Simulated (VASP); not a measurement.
# Be3CdSe4: single point with PBE

Be3CdSe4:

```
Be Cd Se
1.0
     3.83303    0.00000    0.00000
     0.00000    3.83303    0.00000
     0.00000    0.00000   10.92858
Be Cd Se
3 1 4
Direct
  0.50000 0.50000 0.27431
  0.50000 0.50000 0.72569
  0.00000 0.00000 0.50000
  0.00000 0.00000 0.00000
  0.50000 0.00000 0.38765
  0.00000 0.50000 0.61235
  0.50000 0.00000 0.83460
  0.00000 0.50000 0.16540
```

```json
{
 "Program": "VASP 6.6.1",
 "Task": "single point",
 "Functional": "PBE",
 "Potentials or basis": "VASP PAW PBE potentials, release 64 (Be, Cd, Se)",
 "Cutoff": "520 eV",
 "k mesh": "3 × 3 × 1",
 "Occupations": "gaussian, width 0.15 eV",
 "Spin": "no spin polarisation"
}
```

| Quantity | Value |
| --- | --- |
| Pressure | 0.3 GPa |
| Largest force | 0.048 eV/Å |
| Band gap on the k mesh | 2.21 eV |

Forces on the atoms (eV/Å):
```
Be   0.000  0.000  0.006
Be   0.000  0.000 -0.006
Be   0.000  0.000  0.000
Cd   0.000  0.000  0.000
Se   0.000  0.000 -0.010
Se   0.000  0.000  0.010
Se   0.000  0.000 -0.048
Se   0.000  0.000  0.048
```

Levels at points of the mesh, in eV from the valence-band top:
| k point | band 17 | band 18 | band 19 | band 20 | band 21 | band 22 | band 23 | band 24 | band 25 | band 26 |
| --- | --- | --- | --- | --- | --- | --- | --- | --- | --- | --- |
| (0.00, 0.00, 0.00) | -1.34 | -1.34 | -0.42 | 0.00 | 0.00 | 2.21 | 2.46 | 3.20 | 3.75 | 3.87 |

Run time: 33 s on 1 thread of Intel(R) Xeon(R) Platinum 8259CL CPU @ 2.50GHz (Skylake/Cascade Lake), on a shared host, peak memory 0.24 GiB.

Caveat: the k points lie up to 0.57 Å⁻¹ apart.
